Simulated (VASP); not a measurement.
Input of a VASP 6.6.1 run:

The input INCAR:

```
SYSTEM = BaH4
PREC = Accurate
ENCUT = 500
EDIFF = 1E-7
ISMEAR = 0
SIGMA = 0.01
LREAL = .FALSE.
LASPH = .TRUE.
NELM = 120
ALGO = Normal
ISIF = 3
LWAVE = .FALSE.
LCHARG = .FALSE.
GGA = PE
IBRION = 2
NSW = 80
EDIFFG = -0.001
GGA_COMPAT = .FALSE.
NELMIN = 4
```

KPOINTS

```
Automatic mesh
0
G
  6 6 6
  0 0 0
```

Contents of POSCAR:

```
BaH4
1.0
    2.2908301642      1.3226114120      3.5359765611
   -2.2908301642      1.3226114120      3.5359765611
    0.0000000000     -2.6452228239      3.5359765611
Ba H
1 4
Direct
    0.0000000000      0.0000000000      0.0000000000
    0.5363179889      0.5363179889      0.5363179889
    0.4636820111      0.4636820111      0.4636820111
    0.2591595208      0.2591595208      0.2591595208
    0.7408404792      0.7408404792      0.7408404792
```

Potentials or basis: VASP PAW PBE potentials, release 64 (Ba_sv, H).

The run is started by

```bash
$ cat potpaw_PBE.64/Ba_sv/POTCAR potpaw_PBE.64/H/POTCAR > POTCAR
$ mpirun -np 1 vasp_std > vasp.out
```

Estimate the space group after relaxing (to 0.1 Å).

R-3m (No. 166).

What does it give for the band gap on the k mesh?

2.50 eV (least direct gap 2.92 eV).

Predict the relaxed volume.

13.00 Å³/atom.

Step by step:
```csv
step,energy change (eV),largest force (eV/Å),pressure (GPa),volume (Å³)
1,0.0000,0.0177,0.34,64.28
2,-0.0005,0.0041,0.21,64.53
3,-0.0007,0.0225,0.13,64.74
4,-0.0007,0.0601,-0.02,65.16
5,-0.0008,0.0421,0.06,64.96
6,-0.0005,0.1185,-0.13,65.14
7,-0.0008,0.0026,0.00,65.01
8,-0.0008,0.0025,0.00,65.01
9,-0.0008,0.0022,0.00,65.04
10,-0.0008,0.0021,-0.01,65.04
11,-0.0008,0.0046,-0.01,65.04
12,-0.0008,0.0043,-0.01,65.04
13,-0.0008,0.0030,-0.01,65.03
14,-0.0008,0.0007,0.00,65.02
```

Caveat: spin-orbit coupling is left out, which moves the levels of the heavy elements. A k mesh can miss the band edges.

Cost: the PBE cell relaxation behind this (5 atoms in its input) took 2.6 min on one MPI rank of Intel Xeon (Emerald Rapids). The host was shared, so the time is rough.
